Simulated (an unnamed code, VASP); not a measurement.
# NaH: VASP beside the unnamed code

File INCAR:

```
ALGO     = Normal         # electronic algorithm
EDIFF    = 1E-8           # SCF threshold, eV
ENCUT    = 400            # plane-wave cutoff, eV
GGA      = CA             # functional
GGA_COMPAT= F            
ISIF     = 2              # what is computed and relaxed
ISMEAR   = -1             # smearing method
LASPH    = T              # aspherical terms in the spheres
LCHARG   = F              # write CHGCAR
LEFG     = T            
LREAL    = F              # projectors in reciprocal space
LWAVE    = F              # write WAVECAR
NBANDS   = 11             # bands
NELM     = 120            # most SCF steps
PREC     = Accurate       # precision mode
SIGMA    = 0.03           # smearing width, eV
```

KPOINTS

```
k-points
0
Gamma
  9 9 9
```

The input POSCAR:

```
NaH
1.0
    0.0000000000      2.4721089453      2.4721089453
    2.4721089453      0.0000000000      2.4721089453
    2.4721089453      2.4721089453      0.0000000000
Na H
1 1
Direct
    0.0000000000      0.0000000000      0.0000000000
    0.5000000000      0.5000000000      0.5000000000
```

Input for the unnamed code:

```yaml
crystal:
  lattice:
    - [0.0, 2.4721089453, 2.4721089453]
    - [2.4721089453, 0.0, 2.4721089453]
    - [2.4721089453, 2.4721089453, 0.0]
  atoms:
    - { symbol: Na, position: [0.0, 0.0, 0.0] }
    - { symbol: H, position: [0.5, 0.5, 0.5] }
kpoints:
  mp_grid: { grid: [9, 9, 9] }
scf:
  occupations: { method: fermi_dirac, width: 0.03 }
hamiltonian:
  xc: lda
  pseudopotentials: { kind: paw }
output:
  forces: true
  stress: true
  eigenvalues: true
  efg: { contact_densities: true }
  write_density: true
  write_potential: true
  elf: true
  volumetric_format: npy
```

Change from the starting cell: functional lda, volume scaled by 1.04, PAW files.

Alike in both runs: task electric field gradients; functional LDA; k mesh 9 × 9 × 9; occupations fermi-dirac, width 0.03 eV; no spin polarisation.

|  | VASP | unnamed code |
| --- | --- | --- |
| version | VASP 6.6.1 | unnamed code |
| potentials or method | VASP PAW LDA potentials, release 64 (Na_pv, H) | PAW with the unnamed code's default frozen-core files, scalar-relativistic |
| plane-wave cutoff (eV) | 400 | 420 |
| valence electrons in the cell | 8 | 10 |

The unnamed code gave:

```
gap on the k mesh at the Fermi level (eV) : 3.60
pressure (GPa)                            : -3.2
```

What did VASP give for the same quantities?

gap on the k mesh at the Fermi level (eV): 3.60; pressure (GPa): -3.7.

LDA's correlation is that of Perdew and Zunger in VASP and of Perdew and Wang (1992) in the unnamed code. VASP's potentials hold 8 valence electrons a cell and the unnamed code's 10, so a difference there can come from the potentials and not from the codes.

Time and hardware:

- unnamed code: 1.8 s of wall time on 1 thread of an Intel Xeon Platinum 8488C (Sapphire Rapids), started by `dft run input.yaml --threads 1 --pin off --max-ram 2048MiB --backend cpu --events-out ev --progress --plain --runs-dir out`.

Each run was timed once on a shared host, so it is rough. A time includes anything else that the run computed. The unnamed code was a development build. These times show the scale of the cost.
